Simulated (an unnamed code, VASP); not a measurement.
# Be4H7 in VASP and in the unnamed code

File INCAR:

```
PREC     = Accurate       # precision mode
ENCUT    = 600            # plane-wave cutoff, eV
EDIFF    = 1E-6           # SCF threshold, eV
ISMEAR   = 0              # smearing method
SIGMA    = 0.1            # smearing width, eV
LREAL    = False          # projectors in reciprocal space
LASPH    = True           # aspherical terms in the spheres
NELM     = 120            # most SCF steps
ALGO     = Normal         # electronic algorithm
ISIF     = 2              # what is computed and relaxed
LWAVE    = False          # write WAVECAR
LCHARG   = False          # write CHGCAR
GGA      = PE             # functional
NBANDS   = 18             # bands
GGA_COMPAT= False
```

KPOINTS

```
Automatic mesh
0
Gamma
  6 6 4
```

The input POSCAR:

```
Be4H7
1.0
    1.9365470000     -6.3483603800      0.0000000000
    1.9365470000      6.3483603800      0.0000000000
    0.0000000000      0.0000000000      4.0285632600
Be H
4 7
Direct
    0.0940261200      0.9059738800      0.5000000000
    0.9059738800      0.0940261200      0.5000000000
    0.1949989000      0.8050011000      0.0000000000
    0.8050011000      0.1949989000      0.0000000000
    0.0000000000      0.0000000000      0.5000000000
    0.1445125100      0.8554874900      0.7500000000
    0.1445125100      0.8554874900      0.2500000000
    0.8554874900      0.1445125100      0.7500000000
    0.8554874900      0.1445125100      0.2500000000
    0.0000000000      0.5000000000      0.0000000000
    0.5000000000      0.0000000000      0.0000000000
```

Input for the unnamed code:

```yaml
crystal:
  lattice:
    - [1.936547, -6.34836038, 0.0]
    - [1.936547, 6.34836038, 0.0]
    - [0.0, 0.0, 4.02856326]
  atoms:
    - { symbol: Be, position: [0.09402612, 0.90597388, 0.5] }
    - { symbol: Be, position: [0.90597388, 0.09402612, 0.5] }
    - { symbol: Be, position: [0.1949989, 0.8050011, 0.0] }
    - { symbol: Be, position: [0.8050011, 0.1949989, 0.0] }
    - { symbol: H, position: [0.0, 0.0, 0.5] }
    - { symbol: H, position: [0.14451251, 0.85548749, 0.75] }
    - { symbol: H, position: [0.14451251, 0.85548749, 0.25] }
    - { symbol: H, position: [0.85548749, 0.14451251, 0.75] }
    - { symbol: H, position: [0.85548749, 0.14451251, 0.25] }
    - { symbol: H, position: [0.0, 0.5, 0.0] }
    - { symbol: H, position: [0.5, 0.0, 0.0] }
basis:
  ecutwfc: 420
kpoints:
  mp_grid: { grid: [6, 6, 4] }
hamiltonian:
  xc: pbe
scf:
  occupations: { method: gaussian, width: 0.1 }
  lower_state_search: "off"
output:
  forces: true
  stress: true
  eigenvalues: true
```

Alike in both runs: task single point; functional PBE; k mesh 6 × 6 × 4; occupations gaussian, width 0.1 eV; no spin polarisation.

|  | VASP | unnamed code |
| --- | --- | --- |
| version | VASP 6.6.1 | unnamed code |
| potentials or method | VASP PAW PBE potentials, release 64 (Be, H) | scalar-relativistic, plane waves, PAW |
| plane-wave cutoff (eV) | 600 | 420 |
| valence electrons in the cell | 15 | 15 |

```csv
,VASP,unnamed code,unnamed code less VASP
gap on the k mesh at the Fermi level (eV),none,none,-
pressure (GPa),25.4,25.5,+0.11
"traceless stress, the component that is largest in VASP (GPa)",-12.04,-12.11,-0.073
rms of the force components (eV/Å),0.217,0.215,-0.0021
```

Atom by atom the forces differ by 0.004 eV/Å (rms over components). A gap of «none» marks a metal or a gap that the smearing closes.

The k mesh is coarse, so the values compare programs but aren't converged.

Time and hardware:

|  | VASP | unnamed code |
| --- | --- | --- |
| wall time | not given | 4.8 s |
| run on | 1 core | 1 thread |
| processor | virtual AMD Turin | Arm Neoverse V1 |
| launch command | `mpirun -np 1 vasp_std > vasp.out` | `dft run input.yaml --threads 1 --pin off --max-ram 2560MiB --backend cpu --events-out ev --progress --plain --runs-dir out` |

Each run was timed once on a host shared with other jobs, which can slow it. A run may also have computed things that aren't shown. The unnamed code was a development build. These times show the scale of the cost.
